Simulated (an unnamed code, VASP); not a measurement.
One calculation of MnS, two programs

INCAR

```
SYSTEM = MnS
ALGO = Normal
EDIFF = 1E-6
ENCUT = 520
GGA = PE
ISIF = 2
ISMEAR = -1
ISPIN = 2
LASPH = .True.
LCHARG = .False.
LDAU = .True.
LDAUJ = 0.9 0
LDAUL = 2 -1
LDAUPRINT = 1
LDAUTYPE = 1
LDAUU = 4.4 0
LMAXMIX = 4
LORBIT = 11
LREAL = .False.
LWAVE = .False.
MAGMOM = 2.8 2.8 0 0
NBANDS = 31
NELM = 150
PREC = Accurate
SIGMA = 0.1
```

File KPOINTS:

```
k-points
0
Gamma
  7 7 7
  0 0 0
```

POSCAR

```
MnS
1.0
    1.8299960000      1.0565490000      5.9418410000
   -1.8299960000      1.0565490000      5.9418410000
    0.0000000000     -2.1130970000      5.9418410000
Mn S
2 2
Direct
    0.0000000000      0.0000000000      0.0000000000
    0.5000000000      0.5000000000      0.5000000000
    0.7500000000      0.7500000000      0.7500000000
    0.2500000000      0.2500000000      0.2500000000
```

Input for the unnamed code:

```yaml
crystal:
  lattice:
    - [1.829996, 1.056549, 5.941841]
    - [-1.829996, 1.056549, 5.941841]
    - [0.0, -2.113097, 5.941841]
  atoms:
    - { symbol: Mn, position: [0.0, 0.0, 0.0], spin: 2.8 }
    - { symbol: Mn, position: [0.5, 0.5, 0.5], spin: 2.8 }
    - { symbol: S, position: [0.75, 0.75, 0.75] }
    - { symbol: S, position: [0.25, 0.25, 0.25] }
basis:
  ecutwfc: 550.0
kpoints:
  mp_grid:
    grid: [7, 7, 7]
hamiltonian:
  hubbard:
    - { species: Mn, l: d, u: 4.4, j: 0.9 }
magnetization:
  spin_polarized: true
scf:
  convergence:
    dr2_threshold: 1.0e-08
  occupations:
    method: fermi_dirac
    width: 0.1
```

Alike in both runs: task single point; functional PBE; k mesh 7 × 7 × 7; occupations fermi-dirac, width 0.1 eV; collinear spin; Hubbard terms Mn d U = 4.4 eV, J = 0.9 eV.

|  | VASP | unnamed code |
| --- | --- | --- |
| version | VASP 6.6.1 | unnamed code |
| potentials or method | VASP PAW PBE potentials, release 64 (Mn_pv, S), cutoff 520 eV | plane waves, PAW |
| valence electrons in the cell | 38 | 42 |

The unnamed code gave:

- net moment per atom (μB): 2.50
- size of the moment on the site where the two differ most (μB): 4.46

Which values does VASP return?

net moment per atom (μB): 2.49; size of the moment on the site where the two differ most (μB): 4.56.

Site moments also hang on the region over which each program counts them. The programs project onto different local orbitals, so the same U acts differently, and such runs can settle in different states. VASP's potentials hold 38 valence electrons a cell and the unnamed code's 42, so a difference there can come from the potentials and not from the codes.
